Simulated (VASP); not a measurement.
# CaSi2Sb2 (I4/mmm) in VASP: notebook

CaSi2Sb2 is run at these levels: PBEsol; tasks: single point.

All numbers are computed with VASP 6.6.1; they aren't measurements. Logs are shortened: lines on timing, memory, paths and dates and some standing lists are left out, and cuts for length are marked.

### Step 1. The cell of the first run

The structure is tetragonal, space group I4/mmm (No. 139). Conventional cell: a = 4.645 Å, b = 4.645 Å, c = 10.775 Å, α = 90.00°, β = 90.00°, γ = 90.00°. Ca (site symmetry 4/mmm) has 8 Sb at 3.56 Å and 10 Si at 3.61 to 3.90 Å and 4 Ca at 4.65 Å within 4.7 Å. Within 3.6 Å of Sb (site symmetry -4m2) lie 4 Si at 2.62 Å and 4 Sb at 3.28 Å and 4 Ca at 3.56 Å. Within 3.7 Å of Si (site symmetry 4mm) lie 4 Sb at 2.62 Å and 1 Si at 2.97 Å and 4 Ca at 3.61 Å.

### Step 2. Single point, PBEsol

Input file INCAR:

```
SYSTEM = CaSi2Sb2
PREC     = Accurate       ! precision mode
ENCUT    = 500            ! plane-wave cutoff, eV
EDIFF    = 1E-6           ! SCF threshold, eV
ISMEAR   = -1             ! smearing method
SIGMA    = 0.1            ! smearing width, eV
LREAL    = .FALSE.        ! projectors in reciprocal space
LASPH    = .TRUE.         ! aspherical terms in the spheres
NELM     = 120            ! most SCF steps
ALGO     = Normal         ! electronic algorithm
ISIF     = 2              ! what is computed and relaxed
LWAVE    = .FALSE.        ! write WAVECAR
LCHARG   = .FALSE.        ! write CHGCAR
GGA      = PS             ! functional
NBANDS   = 22             ! bands
GGA_COMPAT= .FALSE.
```

Input file KPOINTS:

```
regular mesh
0
G
  4 4 4
  0 0 0
```

Input file POSCAR:

```
CaSi2Sb2
1.0
    0.0000000000      4.6453680000      0.0000000000
    4.6453680000      0.0000000000      0.0000000000
    2.3226840000      2.3226840000     -5.3873370000
Ca Sb Si
1 2 2
Direct
    0.0000000000      0.0000000000      0.0000000000
    0.7500000000      0.2500000000      0.5000000000
    0.2500000000      0.7500000000      0.5000000000
    0.3620000000      0.3620000000      0.2760000000
    0.6380000000      0.6380000000      0.7240000000
```

Potentials or basis: VASP PAW PBE potentials, release 64 (Ca_sv, Sb, Si).

Command:

```sh
cat potpaw_PBE.64/Ca_sv/POTCAR potpaw_PBE.64/Sb/POTCAR potpaw_PBE.64/Si/POTCAR > POTCAR
mpirun -np 1 vasp_std > vasp.out
```

OUTCAR:

```text
SYSTEM = CaSi2Sb2
   PREC = Accurate
   ENCUT = 500
   EDIFF = 1E-6
   ISMEAR = -1
   LREAL = .FALSE.
   LASPH = .TRUE.
   NELM = 120
   ISIF = 2
   GGA = PS

 ion  position               nearest neighbor table
   1  0.000  0.000  0.000-
   2  0.750  0.250  0.500-   4 2.62   5 2.62   4 2.62   5 2.62   3 3.28   3 3.28   3 3.28   3 3.28

   3  0.250  0.750  0.500-   4 2.62   5 2.62   4 2.62   5 2.62   2 3.28   2 3.28   2 3.28   2 3.28

   4  0.362  0.362  0.276-   2 2.62   3 2.62   3 2.62   2 2.62   5 2.97
   5  0.638  0.638  0.724-   2 2.62   3 2.62   3 2.62   2 2.62   4 2.97

  LATTYP: Found a body centered tetragonal cell.
 ALAT       =     4.6453680000
 C/A-ratio  =     2.3194446597

  Lattice vectors:

 A1 = (  -2.3226840000,   2.3226840000,   5.3873370000)
 A2 = (   2.3226840000,  -2.3226840000,   5.3873370000)
 A3 = (   2.3226840000,   2.3226840000,  -5.3873370000)

Analysis of symmetry for initial positions (statically):
=====================================================================
 Subroutine PRICEL returns:
 Original cell was already a primitive cell.

 Routine SETGRP: Setting up the symmetry group for a
 body centered tetragonal supercell.

 Subroutine GETGRP returns: Found 16 space group operations
 (whereof 16 operations were pure point group operations)
 out of a pool of 16 trial point group operations.

The static configuration has the point symmetry D_4h.

Analysis of symmetry for dynamics (positions and initial velocities):
=====================================================================
 Subroutine PRICEL returns:
 Original cell was already a primitive cell.

 Routine SETGRP: Setting up the symmetry group for a
 body centered tetragonal supercell.

 Subroutine GETGRP returns: Found 16 space group operations
 (whereof 16 operations were pure point group operations)
 out of a pool of 16 trial point group operations.

The dynamic configuration has the point symmetry D_4h.

 Subroutine INISYM returns: Found 16 space group operations
 (whereof 16 operations are pure point group operations),
 and found     1 'primitive' translations

----------------------------------------------------------------------------------------

                                     Primitive cell

  volume of cell :     116.2557

  direct lattice vectors                    reciprocal lattice vectors
     0.000000000  4.645368000  0.000000000     0.000000000  0.215268198  0.092810233
     4.645368000  0.000000000  0.000000000     0.215268198  0.000000000  0.092810233
     2.322684000  2.322684000 -5.387337000     0.000000000  0.000000000 -0.185620465

  length of vectors
     4.645368000  4.645368000  6.309764011     0.234422986  0.234422986  0.185620465

  position of ions in fractional coordinates (direct lattice)
     0.000000000  0.000000000  0.000000000
     0.750000000  0.250000000  0.500000000
     0.250000000  0.750000000  0.500000000
     0.362000000  0.362000000  0.276000000
     0.638000000  0.638000000  0.724000000

  ion indices of the primitive-cell ions
   primitive index   ion index
                 1           1
                 2           2
                 3           3
                 4           4
                 5           5

----------------------------------------------------------------------------------------

 KPOINTS: regular mesh

Automatic generation of k-mesh.
 Grid dimensions read from file:
 generate k-points for:    4    4    4

 Generating k-lattice:

  Cartesian coordinates                     Fractional coordinates (reciprocal lattice)
     0.000000000  0.053817050  0.023202558     0.250000000  0.000000000  0.000000000
     0.053817050  0.000000000  0.023202558     0.000000000  0.250000000  0.000000000
     0.000000000  0.000000000 -0.046405116     0.000000000  0.000000000  0.250000000

  Length of vectors
     0.058605747  0.058605747  0.046405116

  Shift w.r.t. Gamma in fractional coordinates (k-lattice)
     0.000000000  0.000000000  0.000000000

 Subroutine IBZKPT returns following result:
 ===========================================

 Found     13 irreducible k-points:

 Following reciprocal coordinates:
            Coordinates               Weight
  0.000000  0.000000  0.000000      1.000000
  0.250000  0.000000  0.000000      8.000000
  0.500000  0.000000  0.000000      4.000000
  0.250000  0.250000  0.000000      8.000000
  0.500000  0.250000 -0.000000     16.000000
 -0.250000  0.250000  0.000000      4.000000
  0.500000  0.500000  0.000000      2.000000
  0.000000  0.000000  0.250000      2.000000
  0.500000  0.000000  0.250000      4.000000
 -0.250000  0.000000  0.250000      8.000000
  0.500000  0.500000  0.250000      2.000000
 -0.250000 -0.250000  0.250000      4.000000
  0.000000  0.000000  0.500000      1.000000
   k-points           NKPTS =     13   k-points in BZ     NKDIM =     13   number of bands    NBANDS=     22
   number of dos      NEDOS =    301   number of ions     NIONS =      5
   total plane-waves  NPLWV =  62208
   dimension x,y,z NGX =    36 NGY =   36 NGZ =   48
   dimension x,y,z NGXF=    72 NGYF=   72 NGZF=   96
   ions per type =               1   2   2
   NGX,Y,Z   is equivalent  to a cutoff of  12.88, 12.88, 12.65 a.u.
   NGXF,Y,Z  is equivalent  to a cutoff of  25.77, 25.77, 25.29 a.u.
 SYSTEM =  CaSi2Sb2
   PREC   = accura    normal or accurate (medium, high low for compatibility)
   ISTART =      0    job   : 0-new  1-cont  2-samecut
   ICHARG =      2    charge: 1-file 2-atom 10-const
   ISPIN  =      1    spin polarized calculation?
   LNONCOLLINEAR =      F non collinear calculations
   LSORBIT =      F    spin-orbit coupling
   LASPH  =      T    aspherical Exc in radial PAW
   ENCUT  =  500.0 eV  36.75 Ry    6.06 a.u.   8.47  8.47 11.50*2*pi/ulx,y,z
   NELM   =    120;   NELMIN=  2; NELMDL= -5     # of ELM steps
   EDIFF  = 0.1E-05   stopping-criterion for ELM
   LREAL  =      F    real-space projection
   EDIFFG = 0.1E-04   stopping-criterion for IOM
   NSW    =      0    number of steps for IOM
   IBRION =     -1    ionic relax: 0-MD 1-quasi-New 2-CG
   NFREE  =      0    steps in history (QN), initial steepest desc. (CG)
   ISIF   =      2    stress and relaxation
   ISYM   =      2    0-nonsym 1-usesym 2-fastsym
   POTIM  = 0.5000    time-step for ionic-motion
   TEBEG  =    0.0;   TEEND  =   0.0 temperature during run
   PSTRESS=    0.0 pullay stress
   NELECT =      28.0000    total number of electrons
   NUPDOWN=      -1.0000    fix difference up-down
   EMIN   =  10.00;   EMAX   =-10.00  energy-range for DOS
   EFERMI =   0.00;   METHOD = LEGACY
   ISMEAR =    -1;   SIGMA  =   0.10  broadening in eV -4-tet -1-fermi 0-gaus
   EFERMI_NEDOS =   21; number of points for ismear=-14 and -15
   IALGO  =     38    algorithm
   IMIX   =      4    mixing-type and parameters
     AMIX     =   0.40;   BMIX     =  1.00
     AMIX_MAG =   1.60;   BMIX_MAG =  1.00
  volume/ion in A,a.u.               =      23.25       156.91
  Fermi-wavevector in a.u.,A,eV,Ry     =   1.018566  1.924812 14.115741  1.037478
  Thomas-Fermi vector in A             =   2.152031
   LORBIT       =      0    0 simple, 1 ext, 2 COOP (PROOUT), +10 PAW based schemes
   GGA     = PS    functional components
   LHFCALC =     F    Hartree Fock is set to
   AEXX    =    0.0000 exact exchange contribution
   IVDW    =     0    specifies the selected vdW correction
   LEPSILON=     F    determine dielectric tensor
   LRPA    =     F    only Hartree local field effects (RPA)
 non-spin polarized calculation
  energy-cutoff  :      500.00
  volume of cell :      116.26
 maximum number of plane-waves:      2983
 NGX is ok and might be reduce to    36

 number of electron      28.0000000 magnetization

 Free energy of the ion-electron system (eV)
  ---------------------------------------------------
  ext. energy  EPLUGINS =         0.00000000
  ---------------------------------------------------
  free energy    TOTEN  =       -21.60702278 eV

  energy without entropy =      -21.53928970  energy(sigma->0) =      -21.57315624

 E-fermi :   7.4637     XC(G=0):  -9.9414

 val. band max:        7.3044204438   @ k =  -0.2500   0.2500   0.0000
 cond. band min:       7.6177331286   @ k =   0.5000   0.2500  -0.0000
 fundamental gap:      0.3133126849
 Fermi energy:         7.4637443629

 k-point     1 :       0.0000    0.0000    0.0000
  band No.  band energies     occupation
      1     -34.5646      2.00000
      2     -15.6445      2.00000
      3     -15.6445      2.00000
      4     -15.6196      2.00000
      5      -6.1314      2.00000
      6      -0.4638      2.00000
[... 14 lines left out ...]
     21      10.3825      0.00000
     22      11.0910      0.00000

 k-point     2 :       0.2500    0.0000    0.0000
  band No.  band energies     occupation
      1     -34.5644      2.00000
      2     -15.6515      2.00000
      3     -15.6440      2.00000
      4     -15.6194      2.00000
      5      -5.6737      2.00000
      6      -2.2992      2.00000
[... 14 lines left out ...]
     21      10.3575      0.00000
     22      10.6205      0.00000

 k-point     3 :       0.5000    0.0000    0.0000
  band No.  band energies     occupation
      1     -34.5642      2.00000
      2     -15.6585      2.00000
      3     -15.6435      2.00000
      4     -15.6190      2.00000
      5      -4.3821      2.00000
      6      -4.3147      2.00000
[... 14 lines left out ...]
     21      10.2864      0.00000
     22      10.7859      0.00000
[... 201 lines left out ...]
 k-point    12 :      -0.2500   -0.2500    0.2500
  band No.  band energies     occupation
      1     -34.5642      2.00000
      2     -15.6509      2.00000
      3     -15.6509      2.00000
      4     -15.6201      2.00000
      5      -5.0936      2.00000
      6      -2.3515      2.00000
[... 14 lines left out ...]
     21      10.5809      0.00000
     22      10.6552      0.00000

 k-point    13 :       0.0000    0.0000    0.5000
  band No.  band energies     occupation
      1     -34.5646      2.00000
      2     -15.6449      2.00000
      3     -15.6449      2.00000
      4     -15.6236      2.00000
      5      -5.9294      2.00000
      6      -1.7129      2.00000
[... 14 lines left out ...]
     21       9.8391      0.00000
     22       9.8811      0.00000

------------------------ aborting loop because EDIFF is reached ----------------------------------------

  FORCE on cell =-STRESS in cart. coord.  units (eV):
  Direction    XX          YY          ZZ          XY          YZ          ZX
  --------------------------------------------------------------------------------------
  -------------------------------------------------------------------------------------
  Total       10.3615836     10.3615836     -1.3656536      0.0000000     -0.0000000      0.0000000
  in kB      142.7980665    142.7980665    -18.8207421      0.0000000     -0.0000000      0.0000000
  external PRESSURE =      88.9251303 kB  Pullay stress =       0.0000000 kB

 VOLUME and BASIS-vectors are now :
 -----------------------------------------------------------------------------
  energy-cutoff  :      500.00
  volume of cell :      116.26
      direct lattice vectors                 reciprocal lattice vectors
     0.000000000  4.645368000  0.000000000     0.000000000  0.215268198  0.092810233
     4.645368000  0.000000000  0.000000000     0.215268198  0.000000000  0.092810233
     2.322684000  2.322684000 -5.387337000     0.000000000  0.000000000 -0.185620465

 POSITION                                       TOTAL-FORCE (eV/Angst)
 -----------------------------------------------------------------------------------
      0.00000      0.00000      0.00000        -0.000000      0.000000     -0.000000
      2.32268      4.64537     -2.69367        -0.000000      0.000000     -0.000000
      4.64537      2.32268     -2.69367         0.000000     -0.000000     -0.000000
      2.32268      2.32268     -1.48691        -0.000000     -0.000000      1.038184
      4.64537      4.64537     -3.90043         0.000000      0.000000     -1.038184
 -----------------------------------------------------------------------------------
    total drift:                               -0.000000      0.000000     -0.000000

  FREE ENERGIE OF THE ION-ELECTRON SYSTEM (eV)
  ---------------------------------------------------
  free  energy   TOTEN  =       -21.6070227757 eV

  energy  without entropy=      -21.5392897030  energy(sigma->0) =      -21.57315624
```

Run time: 68 s. Hardware: 1 thread of Intel Xeon (Emerald Rapids), shared host; peak memory 0.24 GiB.

Results:

| Quantity | Value |
| --- | --- |
| Free energy | -21.6070 eV |
| Pressure | 8.9 GPa |
| Largest force | 1.038 eV/Å |
| Band gap on the k mesh | zero (bands 14 and 15 overlap by 1.97 eV) |

Forces in eV/Å, atoms in the order of the input:
```
Ca   0.000  0.000  0.000
Sb   0.000  0.000  0.000
Sb   0.000  0.000  0.000
Si   0.000  0.000  1.038
Si   0.000  0.000 -1.038
```

Levels at points of the mesh, in eV from the Fermi level:
```
           k point  band 12  band 13  band 14  band 15  band 16  band 17
(0.00, 0.00, 0.00)    -2.09    -2.09    -2.00    -0.21     1.69     1.69
(0.50, 0.00, 0.00)    -3.42    -2.29    -0.81     0.37     1.76     2.36
(0.50, 0.50, 0.00)    -1.90     0.25     0.32     2.26     2.32     2.61
(0.00, 0.00, 0.50)    -1.50    -1.50    -1.35    -0.77     1.06     1.06
```

Caveat: the k points lie up to 0.37 Å⁻¹ apart, too coarse for converged energies and pressures of a metal; the PAW data sets were made with another functional, which shifts forces and pressure a little; spin-orbit coupling is left out, which moves the levels of the heavy elements.

### Step 3. Single point, PBEsol

Input file INCAR:

```
PREC = Accurate ; ENCUT = 500
EDIFF = 1E-6 ; ISMEAR = -1
SIGMA = 0.1 ; LREAL = False
LASPH = True ; NELM = 120
ALGO = Normal ; ISIF = 2
LWAVE = False ; LCHARG = False
GGA = PS ; NBANDS = 22
GGA_COMPAT = False
```

Input file KPOINTS:

```
Automatic mesh
0
Gamma
  4 4 4
```

POSCAR is that of step 2.

Potentials or basis: VASP PAW PBE potentials, release 64 (Ca_sv, Sb, Si).

Command:

```sh
cat potpaw_PBE.64/Ca_sv/POTCAR potpaw_PBE.64/Sb/POTCAR potpaw_PBE.64/Si/POTCAR > POTCAR
mpirun -np 1 vasp_std > vasp.out
```

It took 65 s on 1 thread of Intel Xeon (Emerald Rapids), shared host; peak memory 0.24 GiB.

It converged, with:

| Property | Result |
| --- | --- |
| Free energy | -21.6070 eV |
| Pressure | 8.9 GPa |
| Largest force | 1.038 eV/Å |
| Band gap on the k mesh | zero (bands 14 and 15 overlap by 1.97 eV) |

Forces on the atoms (eV/Å):
```
Ca   0.000  0.000  0.000
Sb   0.000  0.000  0.000
Sb   0.000  0.000  0.000
Si   0.000  0.000  1.038
Si   0.000  0.000 -1.038
```

Stress tensor (GPa, compression positive):
```
14.28  0.00  0.00
 0.00 14.28  0.00
 0.00  0.00 -1.88
```

Levels at points of the mesh, in eV from the Fermi level:
| k point | band 12 | band 13 | band 14 | band 15 | band 16 | band 17 |
| --- | --- | --- | --- | --- | --- | --- |
| (0.00, 0.00, 0.00) | -2.09 | -2.09 | -2.00 | -0.21 | 1.69 | 1.69 |
| (0.50, 0.00, 0.00) | -3.42 | -2.29 | -0.81 | 0.37 | 1.76 | 2.36 |
| (0.50, 0.50, 0.00) | -1.90 | 0.25 | 0.32 | 2.26 | 2.32 | 2.61 |
| (0.00, 0.00, 0.50) | -1.50 | -1.50 | -1.35 | -0.77 | 1.06 | 1.06 |

Caveat: the k points lie up to 0.37 Å⁻¹ apart, too coarse for converged energies and pressures of a metal; the PAW data sets were made with another functional, which shifts forces and pressure a little; spin-orbit coupling is left out, which moves the levels of the heavy elements.

### Step 4. Single point, PBEsol, non-collinear spin, zero start, spin-orbit coupling

Input file INCAR:

```
SYSTEM = CaSi2Sb2
PREC = Accurate
ENCUT = 500
EDIFF = 1E-6
ISMEAR = 1
SIGMA = 0.15
LREAL = .False.
LASPH = .True.
NELM = 200
ALGO = Normal
ISIF = 2
LWAVE = .False.
LCHARG = .True.
LNONCOLLINEAR = .True.
MAGMOM = 0 0 0 0 0 0 0 0 0 0 0 0 0 0 0
LORBIT = 11
LSORBIT = .True.
GGA_COMPAT = .False.
LORBMOM = .True.
GGA = PS
LVHAR = .True.
NBANDS = 43
```

Input file KPOINTS:

```
Automatic mesh
0
Gamma
  4 4 4
  0 0 0
```

POSCAR is that of step 3.

Command:

```sh
cat potpaw_PBE.64/Ca_sv/POTCAR potpaw_PBE.64/Sb/POTCAR potpaw_PBE.64/Si/POTCAR > POTCAR
mpirun -np 1 vasp_ncl > vasp.out
```

Run time: 4.7 min. Hardware: 1 thread of Intel Xeon (Emerald Rapids), shared host; peak memory 0.51 GiB.

The run converged. Its results:

```
Free energy                                           : -21.7013 eV
Pressure                                              : 8.9 GPa
Largest force                                         : 0.965 eV/Å
Net moment                                            : 0.00 μB per cell
Valence electrons inside the program's atomic spheres : Ca 8.09; Sb 2.54; Si 1.63
```

Forces in eV/Å, atoms in the order of the input:
```
Ca   0.000  0.000  0.000
Sb   0.000  0.000  0.000
Sb   0.000  0.000  0.000
Si   0.000  0.000  0.965
Si   0.000  0.000 -0.965
```

Stress tensor (GPa, compression positive):
```
14.48  0.00  0.00
 0.00 14.48  0.00
 0.00  0.00 -2.14
```

Moments on the atoms (μB; x, y, z):
```
Ca  0.00 0.00 0.00
Sb  0.00 0.00 0.00
Sb  0.00 0.00 0.00
Si  0.00 0.00 0.00
Si  0.00 0.00 0.00
```

Caveat: the k points lie up to 0.37 Å⁻¹ apart; the PAW data sets were made with another functional, which shifts forces and pressure a little.

The gap in the log of VASP goes by the Fermi energy; the results here count the filled bands.